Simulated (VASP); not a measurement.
Runs of VASP 6.6.1 on C. The structure is that of space group R-3m (No. 166), or close to it. The cells are those of the table. 

| level | potentials or basis | cell | pressure (GPa) | largest force (eV/Å) |
| --- | --- | --- | --- | --- |
| LDA | VASP PAW LDA potentials, release 64 (C) | a = 3.777 Å, angles 37.0°, 2 atoms | 18.4 | 0.94 |
| LDA | VASP PAW LDA potentials, release 64 (C) | a = 3.712 Å, angles 38.6°, 2 atoms | -3.9 | 0.92 |
| LDA | VASP PAW LDA potentials, release 64 (C) | a = 3.608 Å, angles 37.7°, 2 atoms | (b) | 0.83 |
| revPBE | VASP PAW PBE potentials, release 64 (C) | a = 3.467 Å, angles 40.4°, 2 atoms | 34.1 | 0.76 |
| LDA | VASP PAW LDA potentials, release 64 (C) | a = 3.699 Å, angles 37.8°, 2 atoms | (a) | 0.91 |

Alike in all rows: task single point; no spin polarisation; k mesh 12 × 12 × 12; cutoff (eV) 600; smearing gaussian 0.05 eV.

**Question.** Fill in the values left out.

**Answer.** (a) 18.9; (b) 49.1.

Caveats: the stress differs along the axes, from -2 to 29 GPa (at least some runs); the cell stands under tension (at least some runs); the stress differs along the axes, from -2 to 75 GPa (at least some runs); the stress differs along the axes, from 7 to 47 GPa (at least some runs); this functional lacks dispersion, which binds layers or chains, so the pressure and a relaxed spacing across them are unreliable (at least some runs); the PAW data sets were made with another functional, which shifts forces and pressure a little (at least some runs).

Wall time of the runs with 2 atoms in the input: revPBE single point, 45 s; LDA single point (4 runs), 68 to 89 s each. They ran on one MPI rank of various AMD EPYC and Intel Xeon processors. Launch command: `mpirun -np 1 vasp_std > vasp.out`. The times give a sense of scale, and aren't a controlled comparison. The hosts were shared, so the times are rough.
